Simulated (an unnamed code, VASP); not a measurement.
## Two plane-wave programs on Cr3O

The input INCAR:

```
SYSTEM = Cr3O
PREC = Accurate ; ENCUT = 600
EDIFF = 1E-6 ; ISMEAR = 0
SIGMA = 0.1 ; LREAL = .False.
LASPH = .True. ; NELM = 60
ALGO = Normal ; ISIF = 3
LWAVE = .False. ; LCHARG = .False.
GGA = PE ; IBRION = 2
NSW = 90 ; EDIFFG = -0.04
```

File KPOINTS:

```
Automatic mesh
0
Gamma
  6 6 6
  0 0 0
```

The input POSCAR:

```
Cr3O
1.0
    3.5940379307      0.0000000000      0.0000000000
    0.0000000000      3.5940379307      0.0000000000
    0.0000000000      0.0000000000      3.5940379307
Cr O
3 1
Direct
    0.0000000000      0.5000000000      0.5000000000
    0.5000000000      0.0000000000      0.5000000000
    0.5000000000      0.5000000000      0.0000000000
    0.0000000000      0.0000000000      0.0000000000
```

Input for the unnamed code:

```yaml
crystal:
  lattice:
    - [3.5940379307, 0.0, 0.0]
    - [0.0, 3.5940379307, 0.0]
    - [0.0, 0.0, 3.5940379307]
  atoms:
    - { symbol: Cr, position: [0.0, 0.5, 0.5] }
    - { symbol: Cr, position: [0.5, 0.0, 0.5] }
    - { symbol: Cr, position: [0.5, 0.5, 0.0] }
    - { symbol: O, position: [0.0, 0.0, 0.0] }
basis:
  ecutwfc: 420
kpoints:
  mp_grid: { grid: [6, 6, 6] }
hamiltonian:
  xc: pbe
scf:
  occupations: { method: gaussian, width: 0.1 }
  lower_state_search: "off"
output:
  forces: true
  stress: true
  eigenvalues: true
relax:
  adjacent_minimum: "off"
  f_tol: 0.04
  max_steps: 70
  cell: { stress_tol: 0.4 }
```

Alike in both runs: task relaxation of cell and atoms; functional PBE; k mesh 6 × 6 × 6; occupations gaussian, width 0.1 eV; no spin polarisation.

|  | VASP | unnamed code |
| --- | --- | --- |
| version | VASP 6.6.1 | unnamed code |
| potentials or method | VASP PAW PBE potentials, release 64 (Cr_pv, O) | scalar-relativistic, plane waves, PAW |
| plane-wave cutoff (eV) | 600 | 420 |
| valence electrons in the cell | 42 | 48 |

The unnamed code gave:

| Quantity | Value |
| --- | --- |
| gap on the k mesh at the Fermi level, each at its own relaxed structure (eV) | none |
| relaxed volume (Å³/atom) | 10.76 |
| relaxed length of the cell vector where the two differ most in proportion (Å) | 3.505 |

Q: Estimate VASP's values.

A: gap on the k mesh at the Fermi level, each at its own relaxed structure (eV): none; relaxed volume (Å³/atom): 10.75; relaxed length of the cell vector where the two differ most in proportion (Å): 3.504.

A gap of «none» marks a metal or a gap that the smearing closes. VASP's potentials hold 42 valence electrons a cell and the unnamed code's 48, so a difference there can come from the potentials and not from the codes.

How long it took:

|  | unnamed code | VASP |
| --- | --- | --- |
| wall time | 7.7 s | not given |
| run on | 1 thread | 1 core |
| processor | Arm Neoverse V1 | Intel Xeon 6975P-C (Granite Rapids) |
| launch command | `dft run input.yaml --threads 1 --pin off --max-ram 2560MiB --backend cpu --events-out ev --progress --plain --runs-dir out` | `mpirun -np 1 vasp_std > vasp.out` |

Each time is that of a single run on a host shared with other jobs, which can slow it. The unnamed code's time covers its whole relaxation, of 4 steps. The unnamed code was a development build. These times show the scale of the cost.
